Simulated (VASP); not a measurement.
B3Ru:

```
CELL_PARAMETERS angstrom
3.24815 0.00000 0.00000
0.00000 3.24815 0.00000
0.00000 0.00000 3.24815
ATOMIC_POSITIONS crystal
B 0.00000 0.50000 0.50000
B 0.50000 0.00000 0.50000
B 0.50000 0.50000 0.00000
Ru 0.00000 0.00000 0.00000
```

The cell was generated, and may not be a known phase.

```yaml
Program: VASP 6.6.1
Task: relaxation of cell and atoms
Functional: PBE
Potentials_or_basis: VASP PAW PBE potentials, release 64 (B, Ru_pv)
Cutoff: 500 eV
k_mesh: 6 × 6 × 6
Occupations: gaussian, width 0.1 eV
Spin: no spin polarisation
```

At the start: pressure -14.8 GPa; volume 8.57 Å³/atom.

**Question.** How do energy, volume and symmetry change on relaxing?

**Answer.** Over 3 steps the energy falls by 22.3 meV/atom and the volume is 8.11 Å³/atom (-5.3 %); space group Pm-3m (No. 221, to 0.1 Å) before and after.

Step by step:
```
step  energy change (eV)  largest force (eV/Å)  pressure (GPa)  volume (Å³)
   1              0.0000                0.0000          -14.83        34.27
   2              0.0351                0.0000           21.51        30.48
   3             -0.0892                0.0000           -0.20        32.46
```

Final structure:
```
B Ru
1.0
     3.18994    0.00000    0.00000
     0.00000    3.18994    0.00000
     0.00000    0.00000    3.18994
B Ru
3 1
Direct
  0.00000 0.50000 0.50000
  0.50000 0.00000 0.50000
  0.50000 0.50000 0.00000
  0.00000 0.00000 0.00000
```

Caveat: an odd number of electrons without spin polarisation forces a metal; a magnetic or distorted state may lie lower.

The PBE cell relaxation behind this (4 atoms in its input) needed 41 s of wall time on one MPI rank of Intel Xeon (Emerald Rapids). Command: `mpirun -np 1 vasp_std > vasp.out`. The host was shared with other jobs.
